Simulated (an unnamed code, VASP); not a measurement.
**Two plane-wave programs on LiSe6**

File INCAR:

```
SYSTEM = LiSe6
ALGO = Normal
EDIFF = 1E-6
EDIFFG = -0.04
ENCUT = 600
GGA = PE
IBRION = 2
ISIF = 3
ISMEAR = 0
LASPH = .TRUE.
LCHARG = .FALSE.
LREAL = .FALSE.
LWAVE = .FALSE.
NELM = 80
NSW = 90
PREC = Accurate
SIGMA = 0.1
```

The input KPOINTS:

```
k-points
0
G
  3 3 4
  0 0 0
```

File POSCAR:

```
LiSe6
1.0
    5.8424961400      0.0000000000      0.0000000000
   -2.9212480700      5.0597500800      0.0000000000
    0.0000000000      0.0000000000      4.9506730800
Li Se
1 6
Direct
    0.0000000000      0.0000000000      0.0000000000
    0.0000000000      0.3336124100      0.5000000000
    0.6663875900      0.6663875900      0.5000000000
    0.3336124100      0.0000000000      0.5000000000
    0.0000000000      0.6663875900      0.5000000000
    0.3336124100      0.3336124100      0.5000000000
    0.6663875900      0.0000000000      0.5000000000
```

Input for the unnamed code:

```yaml
crystal:
  lattice:
    - [5.84249614, 0.0, 0.0]
    - [-2.92124807, 5.05975008, 0.0]
    - [0.0, 0.0, 4.95067308]
  atoms:
    - { symbol: Li, position: [0.0, 0.0, 0.0] }
    - { symbol: Se, position: [0.0, 0.33361241, 0.5] }
    - { symbol: Se, position: [0.66638759, 0.66638759, 0.5] }
    - { symbol: Se, position: [0.33361241, 0.0, 0.5] }
    - { symbol: Se, position: [0.0, 0.66638759, 0.5] }
    - { symbol: Se, position: [0.33361241, 0.33361241, 0.5] }
    - { symbol: Se, position: [0.66638759, 0.0, 0.5] }
basis:
  ecutwfc: 420
kpoints:
  mp_grid: { grid: [3, 3, 4] }
hamiltonian:
  xc: pbe
scf:
  occupations: { method: gaussian, width: 0.1 }
  lower_state_search: "off"
output:
  forces: true
  stress: true
  eigenvalues: true
relax:
  adjacent_minimum: "off"
  f_tol: 0.04
  max_steps: 70
  cell: { stress_tol: 0.4 }
```

Change from the starting cell: species swapped into the LiC6 type (P6/mmm, No. 191).

Alike in both runs: task relaxation of cell and atoms; functional PBE; k mesh 3 × 3 × 4; occupations gaussian, width 0.1 eV; no spin polarisation.

|  | VASP | unnamed code |
| --- | --- | --- |
| version | VASP 6.6.1 | unnamed code |
| potentials or method | VASP PAW PBE potentials, release 64 (Li_sv, Se), cutoff 600 eV | scalar-relativistic, plane waves, PAW |
| valence electrons in the cell | 39 | 99 |

```tsv
	VASP	unnamed code	unnamed code less VASP
gap on the k mesh at the Fermi level, each at its own relaxed structure (eV)	none	none	-
relaxed volume (Å³/atom)	32.67	32.83	+0.154
relaxed cell length with the largest relative difference (Å)	4.101	4.063	-0.0382
```

A gap of «none» marks a metal or a gap that the smearing closes. VASP's potentials hold 39 valence electrons a cell and the unnamed code's 99, so a difference there can come from the potentials and not from the codes.

The k mesh is coarse, so the values compare programs but aren't converged. Noted on VASP's run: the cutoff is short for stress, so the pressure is rough; the volume moved by over 15 %.

Time and hardware:

|  | unnamed code | VASP |
| --- | --- | --- |
| wall time | 113 s | not given |
| run on | 1 thread | 1 core |
| processor | Intel Xeon Platinum 8259CL (Skylake/Cascade Lake) | AMD EPYC 7R13 |
| launch command | `dft run input.yaml --threads 1 --pin off --max-ram 2048MiB --backend cpu --events-out ev --progress --plain --runs-dir out` | `mpirun -np 1 vasp_std > vasp.out` |

Each run was timed once on a host shared with other jobs, which can slow it. The unnamed code's time covers its whole relaxation, of 18 steps. The unnamed code was a development build. These times show the scale of the cost.
